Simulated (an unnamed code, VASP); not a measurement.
# One calculation of CdSe, two programs

```
Cd Se
1.0
     4.23158    0.00000    0.00000
    -2.11579    3.66466    0.00000
     0.00000    0.00000    7.04520
Cd Se
2 2
Direct
  0.33333 0.66667 0.00232
  0.66667 0.33333 0.50232
  0.33333 0.66667 0.37368
  0.66667 0.33333 0.87368
```

Change from the starting cell: strained cell.

Alike in both runs: functional LDA; k mesh 9 × 9 × 4; occupations gaussian, width 0.02 eV; no spin polarisation.

The unnamed code relaxed the structure, and its values are those at the end. VASP's run is a single point on that final structure, the one shown.

```csv
,VASP,unnamed code
version,VASP 6.6.1,unnamed code
potentials or method,"VASP PAW LDA potentials, release 64 (Cd, Se)","scalar-relativistic, plane waves, PAW"
plane-wave cutoff (eV),500,420
valence electrons in the cell,36,72
```

```csv
,VASP,unnamed code,unnamed code less VASP
gap on the k mesh at the Fermi level (eV),0.44,0.41,-0.032
least direct gap on the mesh (eV),0.44,0.41,-0.032
pressure (GPa),0.0,-0.4,-0.48
```

LDA's correlation is that of Perdew and Zunger in VASP and of Perdew and Wang (1992) in the unnamed code. VASP's potentials hold 36 valence electrons a cell and the unnamed code's 72, so a difference there can come from the potentials and not from the codes. The unnamed code's warnings: stress scf threshold loose.

How long it took:

|  | unnamed code | VASP |
| --- | --- | --- |
| wall time | 8.1 s | not given |
| run on | 4 threads | 1 core |
| processor | Intel Xeon Platinum 8488C (Sapphire Rapids) | Intel Xeon 8259CL |
| launch command | `dft run input.yaml --threads 4 --pin off --max-ram 10240MiB --backend cpu --events-out ev --progress --plain --runs-dir out` | `mpirun -np 1 vasp_std > vasp.out` |

Each time is that of a single run on a host shared with other jobs, which can slow it. The unnamed code's time covers its whole relaxation, of 4 steps. The unnamed code was a development build. These times show the scale of the cost.
